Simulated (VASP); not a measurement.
Al3N: single point with PBE

System: Al3N, a slab with vacuum.

```
CELL_PARAMETERS angstrom
2.85676 0.00000 0.00000
0.00000 2.85676 0.00000
0.00000 0.00000 21.17470
ATOMIC_POSITIONS crystal
Al 0.50000 0.50000 0.18890
Al 0.00000 0.00000 0.28736
Al 0.50000 0.50000 0.38606
N 0.50000 0.66667 0.55938
```

| Quantity | Value |
| --- | --- |
| Program | VASP 6.6.1 |
| Task | single point |
| Functional | PBE |
| Potentials or basis | VASP PAW PBE potentials, release 64 (Al, N) |
| Cutoff | 520 eV |
| k mesh | 9 × 9 × 1 |
| Occupations | gaussian, width 0.1 eV |
| Spin | collinear spin, ferromagnetic start |
| Starting moments | [0.0, 0.0, 0.0, 3.0] μB |
| Dipole correction | yes |
| Further INCAR settings | ALGO = Normal; EDIFF = 1e-06; NBANDS = 19 |

```yaml
Largest_force: 0.226 eV/Å
Net_moment: 2.91 μB per cell
Site_moments: Al +0.00, -0.00 (each value once); N +1.93 μB
Valence_electrons_inside_the_program's_atomic_spheres: Al 0.76; N 3.29
```

Forces in eV/Å, atoms in the order of the input:
```
Al   0.000  0.000 -0.129
Al   0.000 -0.001  0.009
Al   0.000  0.005  0.226
N    0.000 -0.004 -0.105
```

Levels at points of the mesh, in eV from the Fermi level:
Spin up:
| k point | band 5 | band 6 | band 7 | band 8 | band 9 | band 10 | band 11 | band 12 |
| --- | --- | --- | --- | --- | --- | --- | --- | --- |
| (0.00, 0.00, 0.00) | -3.06 | -1.80 | -1.19 | -1.19 | 2.05 | 4.11 | 5.20 | 5.93 |
Spin down:
| k point | band 2 | band 3 | band 4 | band 5 | band 6 | band 7 | band 8 | band 9 |
| --- | --- | --- | --- | --- | --- | --- | --- | --- |
| (0.00, 0.00, 0.00) | -10.29 | -8.24 | -5.02 | -2.03 | 0.64 | 2.25 | 3.34 | 3.35 |

It took 110 s on 1 thread of Intel(R) Xeon(R) 6975P-C (Granite Rapids) (shared host), peak memory 0.42 GiB.
